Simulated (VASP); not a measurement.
Runs of VASP 6.6.1 on W2N3. The structure is that of space group P6_3/mmc (No. 194), or close to it. The cells are those of the table. 

| cell | gap on the mesh (eV) | pressure (GPa) | largest force (eV/Å) |
| --- | --- | --- | --- |
| a = 3.126, b = 3.126, c = 15.305 Å, angles 90.0, 90.0, 120.0°, 10 atoms | none | -34.8 | 1.64 |
| a = 3.126, b = 3.126, c = 16.529 Å, angles 90.0, 90.0, 120.0°, 10 atoms | none | -43.8 | 3.30 |
| a = 3.126, b = 3.126, c = 14.080 Å, angles 90.0, 90.0, 120.0°, 10 atoms | none | (a) | 2.03 |
| a = 2.895, b = 2.895, c = 16.529 Å, angles 90.0, 90.0, 120.0°, 10 atoms | none | -17.1 | 2.05 |

Alike in all rows: task single point; level PBE+D3(BJ); potentials or basis VASP PAW PBE potentials, release 64 (W_sv, N); no spin polarisation; k mesh 18 × 18 × 4; cutoff (eV) 520; smearing gaussian 0.15 eV.

Fill in the values left out.

(a) -18.1.

Caveats: spin-orbit coupling is left out, which moves the levels of the heavy elements; forces of over 1 eV/Å act on the atoms, so gaps and moduli don't describe the material at rest; the stress differs along the axes, from -45 to -15 GPa (at least some runs); the stress differs along the axes, from -46 to -39 GPa (at least some runs); the stress differs along the axes, from -37 to 21 GPa (at least some runs); the stress differs along the axes, from -36 to -8 GPa (at least some runs).

A k mesh can miss the band edges, and the runs leave out spin-orbit coupling on W.

A gap of «none» marks levels without a gap at the run's occupations.

Time and hardware: 4 timed runs behind this (PBE+D3(BJ) single point; inputs of 10 atoms) took 15 to 22 min of wall time each, on one MPI rank of Intel Xeon Platinum 8259CL (Skylake/Cascade Lake). Launch command: `mpirun -np 1 vasp_std > vasp.out`. The hosts were shared with other jobs.
